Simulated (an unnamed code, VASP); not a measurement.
## One calculation of Sn, two programs

File INCAR:

```
ALGO     = Fast           # electronic algorithm
EDIFF    = 1E-6           # SCF threshold, eV
ENCUT    = 520            # plane-wave cutoff, eV
GGA      = PS             # functional
ISIF     = 2              # what is computed and relaxed
ISMEAR   = 0              # smearing method
LASPH    = T              # aspherical terms in the spheres
LCHARG   = T              # write CHGCAR
LELF     = T              # ELF
LREAL    = F              # projectors in reciprocal space
LVHAR    = T            
LWAVE    = F              # write WAVECAR
NBANDS   = 21             # bands
NELM     = 60             # most SCF steps
PREC     = Accurate       # precision mode
SIGMA    = 0.15           # smearing width, eV
```

The input KPOINTS:

```
k-points
0
Gamma
  12 12 12
```

Contents of POSCAR:

```
Sn
1.0
    0.0000000000      3.5052480000      3.3754240000
    3.5052480000      0.0000000000      3.3754240000
    3.5052480000      3.5052480000      0.0000000000
Sn
2
Direct
    0.5000000000      0.5000000000      0.5000000000
    0.7500000000      0.7500000000      0.7500000000
```

Input for the unnamed code:

```yaml
crystal:
  lattice:
    - [0.0, 3.505248, 3.375424]
    - [3.505248, 0.0, 3.375424]
    - [3.505248, 3.505248, 0.0]
  atoms:
    - { symbol: Sn, position: [0.5, 0.5, 0.5] }
    - { symbol: Sn, position: [0.75, 0.75, 0.75] }
basis:
  ecutwfc: 420
kpoints:
  mp_grid: { grid: [12, 12, 12] }
hamiltonian:
  xc: pbesol
scf:
  occupations: { method: gaussian, width: 0.15 }
output:
  forces: true
  stress: true
  eigenvalues: true
  write_density: true
  write_potential: true
  elf: true
  volumetric_format: npy
```

Change from the starting cell: strain +0.080 along x and y, +0.040 along z, atoms carried along.

Alike in both runs: task single point; functional PBEsol; k mesh 12 × 12 × 12; occupations gaussian, width 0.15 eV; no spin polarisation.

|  | VASP | unnamed code |
| --- | --- | --- |
| version | VASP 6.6.1 | unnamed code |
| potentials or method | VASP PAW PBE potentials, release 64 (Sn_d) | scalar-relativistic, plane waves, PAW |
| plane-wave cutoff (eV) | 520 | 420 |
| valence electrons in the cell | 28 | 28 |

```tsv
	VASP	unnamed code	unnamed code less VASP
gap on the k mesh at the Fermi level (eV)	none	none	-
pressure (GPa)	-4.7	-4.7	+0.06
traceless stress, the component that is largest in VASP (GPa)	0.64	0.64	+0.001
```

VASP's potentials were made for PBE, not for PBEsol. A gap of «none» marks a metal or a gap that the smearing closes. With one functional, cell and mesh, what is left measures potentials, basis and numerics.

Run times:

- unnamed code: 19 s of wall time on 1 thread of an Arm Neoverse V1, started by `dft run input.yaml --threads 1 --pin off --max-ram 2560MiB --backend cpu --events-out ev --progress --plain --runs-dir out`.

Each run was timed once on a host shared with other jobs, which can slow it. A run may also have computed things that aren't shown. The unnamed code was a development build. These times show the scale of the cost.
